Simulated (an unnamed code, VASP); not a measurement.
# Nb: VASP beside the unnamed code

File POSCAR:

```
Nb
1.0
    0.0000000000      2.1467250000      2.0832750000
    2.1467250000      0.0000000000      2.0832750000
    2.1467250000      2.1467250000      0.0000000000
Nb
1
Direct
    0.0000000000      0.0000000000      0.0000000000
```

INCAR.step1

```
SYSTEM = Nb
  PREC = Accurate
  ENCUT = 520
  ISMEAR = 0
  SIGMA = 0.15
  LREAL = .FALSE.
  LASPH = .TRUE.
  NELM = 100
  NBANDS = 12
  GGA = PE
  ALGO = Normal
  EDIFF = 1E-4
  LWAVE = .TRUE.
  LCHARG = .FALSE.
```

INCAR.step2

```
SYSTEM = Nb
  PREC = Accurate
  ENCUT = 520
  EDIFF = 1E-6
  ISMEAR = 0
  SIGMA = 0.15
  LREAL = .FALSE.
  LASPH = .TRUE.
  NELM = 100
  ALGO = Normal
  ISIF = 2
  LWAVE = .FALSE.
  LCHARG = .FALSE.
  METAGGA = R2SCAN
  LMIXTAU = .TRUE.
  NBANDS = 12
  ISTART = 1
```

File KPOINTS:

```
Automatic mesh
0
G
  20 20 20
  0 0 0
```

Input for the unnamed code:

```yaml
crystal:
  lattice:
    - [0.0, 2.146725, 2.083275]
    - [2.146725, 0.0, 2.083275]
    - [2.146725, 2.146725, 0.0]
  atoms:
    - { symbol: Nb, position: [0.0, 0.0, 0.0] }
basis:
  ecutwfc: 500
kpoints:
  mp_grid: { grid: [20, 20, 20] }
hamiltonian:
  xc: r2scan
scf:
  occupations: { method: gaussian, width: 0.15 }
output:
  forces: true
  stress: true
  eigenvalues: true
```

Change from the starting cell: strain +0.015 along x and y, -0.015 along z, atoms carried along.

Alike in both runs: task single point; functional r2SCAN; k mesh 20 × 20 × 20; occupations gaussian, width 0.15 eV; no spin polarisation.

|  | VASP | unnamed code |
| --- | --- | --- |
| version | VASP 6.6.1 | unnamed code |
| potentials or method | VASP PAW PBE potentials, release 64 (Nb_sv) | scalar-relativistic, plane waves, PAW |
| plane-wave cutoff (eV) | 520 | 500 |
| valence electrons in the cell | 13 | 13 |

The unnamed code gave:

* gap on the k mesh at the Fermi level (eV): none
* pressure (GPa): -4.6
* traceless stress, the component that is largest in VASP (GPa): -5.05

Task: Estimate VASP's values.

Result: gap on the k mesh at the Fermi level (eV): none; pressure (GPa): -4.7; traceless stress, the component that is largest in VASP (GPa): -5.02.

VASP's potentials were made for PBE, not for r2SCAN. A gap of «none» marks a metal or a gap that the smearing closes.

Cost of the runs:

|  | VASP | unnamed code |
| --- | --- | --- |
| wall time | not given | 13 s |
| run on | 1 core | 1 thread |
| processor | Intel Xeon 6975P-C (Granite Rapids) | Arm Neoverse V2 |
| launch command | `mpirun -np 1 vasp_std > vasp.out` | `dft run input.yaml --threads 1 --pin off --max-ram 2560MiB --backend cpu --events-out ev --progress --plain --runs-dir out` |

Each run was timed once on a shared host, so it is rough. A time includes anything else that the run computed. The unnamed code was a development build.
